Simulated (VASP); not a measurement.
Write the native input for VASP 6.6.1 that does the following.

```
Task                   : single point
Functional             : PBEsol
Potentials or basis    : VASP PAW PBE potentials, release 64 (Cu)
Cutoff                 : 600 eV
k mesh                 : 20 × 20 × 20
Occupations            : gaussian, width 0.1 eV
Spin                   : no spin polarisation
Dipole correction      : no
Further INCAR settings : ALGO = Normal; EDIFF = 1e-06; NBANDS = 12
```

The structure of Cu lies in POSCAR:

```
Cu
1.0
    1.4086447414      1.4086447414      1.4086447414
   -1.4086447414      1.4086447414      1.4086447414
   -1.4086447414     -1.4086447414      1.4086447414
Cu
1
Direct
    0.0000000000      0.0000000000      0.0000000000
```

This isn't the form of Cu at room conditions, which is fcc.

These files were run (other wordings do the same):

INCAR

```
PREC     = Accurate       # precision mode
ENCUT    = 600            # plane-wave cutoff, eV
EDIFF    = 1E-6           # SCF threshold, eV
ISMEAR   = 0              # smearing method
SIGMA    = 0.1            # smearing width, eV
LREAL    = F              # projectors in reciprocal space
LASPH    = T              # aspherical terms in the spheres
NELM     = 120            # most SCF steps
ALGO     = Normal         # electronic algorithm
ISIF     = 2              # what is computed and relaxed
LWAVE    = F              # write WAVECAR
LCHARG   = F              # write CHGCAR
GGA      = PS             # functional
NBANDS   = 12             # bands
GGA_COMPAT= F
```

KPOINTS

```
regular mesh
0
Gamma
  20 20 20
```

Potentials or basis: VASP PAW PBE potentials, release 64 (Cu).

The run is started by

```sh
$ cat potpaw_PBE.64/Cu/POTCAR > POTCAR
$ mpirun -np 1 vasp_std > vasp.out
```

It gave:

| Property | Result |
| --- | --- |
| Pressure | 3.5 GPa |
| Band gap on the k mesh | zero (an odd number of electrons rules out a gap without spin polarisation) |

Caveat: the cell stands under pressure; the PAW data sets were made with another functional, which shifts forces and pressure a little.

Wall time 46 s on 1 thread of Intel Xeon 8481C, on a shared host, peak memory 0.15 GiB.
